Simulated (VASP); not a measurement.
# W2SeS3 (an interface model) in VASP: single point with PBEsol+D3(BJ)

Aim: the single point of W2SeS3 (an interface model) with PBEsol+D3(BJ).

Program: VASP 6.6.1. These are calculated values, not measurements. Logs are shortened: lines on timing, memory, paths and dates and some standing lists are left out, and cuts for length are marked.

## 1. The cell of the first run

The cell holds layers of an interface, 6 atoms: a = 3.152 Å, b = 3.152 Å, c = 24.540 Å, α = 90.00°, β = 90.00°, γ = 120.00°.

## 2. Single point, PBEsol+D3(BJ)

Input file INCAR:

```
SYSTEM = W2SeS3
  PREC = Accurate
  ENCUT = 400
  EDIFF = 1E-6
  ISMEAR = 0
  SIGMA = 0.04
  LREAL = .False.
  LASPH = .True.
  NELM = 120
  ALGO = Normal
  ISIF = 2
  LWAVE = .False.
  LCHARG = .False.
  LDIPOL = .True.
  IDIPOL = 3
  DIPOL = 0.5 0.5 0.499
  GGA = PS
  IVDW = 12
  NBANDS = 35
  GGA_COMPAT = .False.
  NELMDL = -8
```

Input file KPOINTS:

```
Automatic mesh
0
Gamma
  12 12 1
  0 0 0
```

Input file POSCAR:

```
W2SeS3
1.0
    3.1524280129      0.0000000000      0.0000000000
   -1.5762140065      2.7300827428      0.0000000000
    0.0000000000      0.0000000000     24.5400000000
S W Se
3 2 1
Direct
    0.6666666667      0.3333333333      0.3157664659
    0.6666666667      0.3333333333      0.4429029555
    0.3333333333      0.6666666667      0.5530662572
    0.3333333333      0.6666666667      0.3793598282
    0.0000000000      0.0000000000      0.6160723981
    0.3333333333      0.6666666667      0.6863121277
```

Potentials or basis: VASP PAW PBE potentials, release 64 (S, W_sv, Se).

Started as:

```bash
> cat potpaw_PBE.64/S/POTCAR potpaw_PBE.64/W_sv/POTCAR potpaw_PBE.64/Se/POTCAR > POTCAR
> mpirun -np 1 vasp_std > vasp.out
```

OUTCAR:

```text
SYSTEM = W2SeS3
   PREC = Accurate
   ENCUT = 400
   EDIFF = 1E-6
   ISMEAR = 0
   LREAL = .False.
   LASPH = .True.
   NELM = 120
   ISIF = 2
   GGA = PS
   IVDW = 12
   NELMDL = -8
 IVDW          = 12

 ion  position               nearest neighbor table
   1  0.667  0.333  0.316-   4 2.40   4 2.40   4 2.40
   2  0.667  0.333  0.443-   4 2.40   4 2.40   4 2.40
   3  0.333  0.667  0.553-   5 2.39   5 2.39   5 2.39
   4  0.333  0.667  0.379-   2 2.40   2 2.40   2 2.40   1 2.40   1 2.40   1 2.40
   5  0.000  0.000  0.616-   3 2.39   3 2.39   3 2.39   6 2.51   6 2.51   6 2.51
   6  0.333  0.667  0.686-   5 2.51   5 2.51   5 2.51

  LATTYP: Found a hexagonal cell.
 ALAT       =     3.1524280129
 C/A-ratio  =     7.7844759340

  Lattice vectors:

 A1 = (   3.1524280129,   0.0000000000,   0.0000000000)
 A2 = (  -1.5762140065,   2.7300827428,   0.0000000000)
 A3 = (   0.0000000000,   0.0000000000,  24.5400000000)

Analysis of symmetry for initial positions (statically):
=====================================================================
 Subroutine PRICEL returns:
 Original cell was already a primitive cell.

 Routine SETGRP: Setting up the symmetry group for a
 hexagonal supercell.

 Subroutine GETGRP returns: Found  6 space group operations
 (whereof  6 operations were pure point group operations)
 out of a pool of 24 trial point group operations.

The static configuration has the point symmetry C_3v.

Analysis of symmetry for dynamics (positions and initial velocities):
=====================================================================
 Subroutine PRICEL returns:
 Original cell was already a primitive cell.

 Routine SETGRP: Setting up the symmetry group for a
 hexagonal supercell.

 Subroutine GETGRP returns: Found  6 space group operations
 (whereof  6 operations were pure point group operations)
 out of a pool of 24 trial point group operations.

The dynamic configuration has the point symmetry C_3v.

 Subroutine INISYM returns: Found  6 space group operations
 (whereof  6 operations are pure point group operations),
 and found     1 'primitive' translations

----------------------------------------------------------------------------------------

                                     Primitive cell

  volume of cell :     211.2008

  direct lattice vectors                    reciprocal lattice vectors
     3.152428013  0.000000000  0.000000000     0.317215808  0.183144632  0.000000000
    -1.576214007  2.730082743  0.000000000     0.000000000  0.366289265  0.000000000
     0.000000000  0.000000000 24.540000000     0.000000000  0.000000000  0.040749796

  length of vectors
[... 97 lines left out ...]
   EMIN   =  10.00;   EMAX   =-10.00  energy-range for DOS
   EFERMI =   0.00;   METHOD = LEGACY
   ISMEAR =     0;   SIGMA  =   0.04  broadening in eV -4-tet -1-fermi 0-gaus
   EFERMI_NEDOS =   21; number of points for ismear=-14 and -15
   IALGO  =     38    algorithm
   IMIX   =      4    mixing-type and parameters
     AMIX     =   0.40;   BMIX     =  1.00
     AMIX_MAG =   1.60;   BMIX_MAG =  1.00
  volume/ion in A,a.u.               =      35.20       237.54
  Fermi-wavevector in a.u.,A,eV,Ry     =   1.026071  1.938993 14.324510  1.052822
  Thomas-Fermi vector in A             =   2.159945
   LORBIT       =      0    0 simple, 1 ext, 2 COOP (PROOUT), +10 PAW based schemes
   GGA     = PS    functional components
   LHFCALC =     F    Hartree Fock is set to
   AEXX    =    0.0000 exact exchange contribution
   IVDW    =    12    specifies the selected vdW correction
   LEPSILON=     F    determine dielectric tensor
   LRPA    =     F    only Hartree local field effects (RPA)
 non-spin polarized calculation
 Gauss-broadening in eV      SIGMA  =   0.04
  energy-cutoff  :      400.00
  volume of cell :      211.20
 maximum number of plane-waves:      3862
 NGX is ok and might be reduce to    24
   NGX = 11   NGY = 11   NGZ = 81

 dipolmoment           0.000000      0.000000      0.000031 electrons x Angstroem

 number of electron      51.9999995 magnetization

 dipolmoment           0.000000      0.000000     -0.026995 electrons x Angstroem

 Free energy of the ion-electron system (eV)
  ---------------------------------------------------
  ext. energy  EPLUGINS =         0.00000000
  ---------------------------------------------------
  free energy    TOTEN  =       -49.40949222 eV

  energy without entropy =      -49.40949222  energy(sigma->0) =      -49.40949222

 E-fermi :   1.8198     XC(G=0):  -6.0295

 val. band max:        1.4910365813   @ k =   0.0000   0.0000   0.0000
 cond. band min:       2.5091391182   @ k =   0.1667   0.1667   0.0000
 fundamental gap:      1.0181025370
 Fermi energy:         1.8198398483

 k-point     1 :       0.0000    0.0000    0.0000
  band No.  band energies     occupation
      1     -73.1524      2.00000
      2     -72.9591      2.00000
      3     -37.4287      2.00000
      4     -37.2818      2.00000
      5     -37.2422      2.00000
      6     -37.2422      2.00000
[... 711 lines left out ...]
     34       6.4862      0.00000
     35       6.8218      0.00000

------------------------ aborting loop because EDIFF is reached ----------------------------------------

 vacuum level on the upper side and lower side of the slab       (xc-potential included)        -0.284         0.226

 Edisp (eV)   -2.05580

 E8    (eV) :    -1.3720

  FORCE on cell =-STRESS in cart. coord.  units (eV):
  Direction    XX          YY          ZZ          XY          YZ          ZX
  --------------------------------------------------------------------------------------
  -------------------------------------------------------------------------------------
  Total      -0.00996    -0.00996     0.16877     0.00000     0.00000     0.00000
  in kB      -0.07558    -0.07558     1.28029     0.00000     0.00000     0.00000
  external pressure =        0.38 kB  Pullay stress =        0.00 kB

 VOLUME and BASIS-vectors are now :
 -----------------------------------------------------------------------------
  energy-cutoff  :      400.00
  volume of cell :      211.20
      direct lattice vectors                 reciprocal lattice vectors
     3.152428013  0.000000000  0.000000000     0.317215808  0.183144632  0.000000000
    -1.576214007  2.730082743  0.000000000     0.000000000  0.366289265  0.000000000
     0.000000000  0.000000000 24.540000000     0.000000000  0.000000000  0.040749796

 POSITION                                       TOTAL-FORCE (eV/Angst)
 -----------------------------------------------------------------------------------
      1.57621      0.91003      7.74891         0.000000     -0.000000     -0.023041
      1.57621      0.91003     10.86884         0.000000      0.000000      0.015354
     -0.00000      1.82006     13.57225        -0.000000      0.000000     -0.018139
     -0.00000      1.82006      9.30949        -0.000000      0.000000      0.001164
      0.00000      0.00000     15.11842         0.000000     -0.000000     -0.043593
     -0.00000      1.82006     16.84210         0.000000     -0.000000      0.068254
 -----------------------------------------------------------------------------------
    total drift:                                0.000000     -0.000000     -0.000426

  FREE ENERGIE OF THE ION-ELECTRON SYSTEM (eV)
  ---------------------------------------------------
  free  energy   TOTEN  =       -51.4652886669 eV

  energy  without entropy=      -51.4652886669  energy(sigma->0) =      -51.46528867

 vacuum level on the upper side and lower side of the slab         5.899         6.463
```

stdout:

```text
POSCAR found type information on POSCAR S W Se
 POSCAR found :  3 types and       6 ions
 scaLAPACK will be used
 -----------------------------------------------------------------------------
|                                                                             |
|                                                                             |
|     You enforced a specific xc type in the INCAR file but a different       |
|     I HOPE YOU KNOW WHAT YOU ARE DOING!                                     |
|                                                                             |
 -----------------------------------------------------------------------------

 LDA part: xc-table for (Slater+PW92), standard interpolation
 POSCAR, INCAR and KPOINTS ok, starting setup
 FFT: planning ... GRIDC
 FFT: planning ... GRID_SOFT
 FFT: planning ... GRID
 WAVECAR not read
 entering main loop
```

It took 5.8 min on 1 thread of AMD EPYC 7R43 (Zen 3), shared host; peak memory 0.29 GiB.

Results:

| Quantity | Value |
| --- | --- |
| Free energy | -51.4653 eV |
| Largest force | 0.068 eV/Å |
| Band gap on the k mesh | 1.02 eV (least direct gap 1.78 eV) |
| Dispersion energy per atom | -0.343 eV |

Forces on the atoms (eV/Å):
```
S    0.000  0.000 -0.023
S    0.000  0.000  0.015
S    0.000  0.000 -0.018
W    0.000  0.000  0.001
W    0.000  0.000 -0.044
Se   0.000  0.000  0.068
```

Levels at points of the mesh, in eV from the valence-band top:
```
           k point  band 24  band 25  band 26  band 27  band 28  band 29
(0.00, 0.00, 0.00)    -1.72    -1.16     0.00     2.19     2.19     2.34
(0.50, 0.00, 0.00)    -1.75    -1.61    -1.42     2.23     2.41     2.52
```

Caveat: the PAW data sets were made with another functional, which shifts forces and pressure a little; spin-orbit coupling is left out, which moves the levels of the heavy elements.
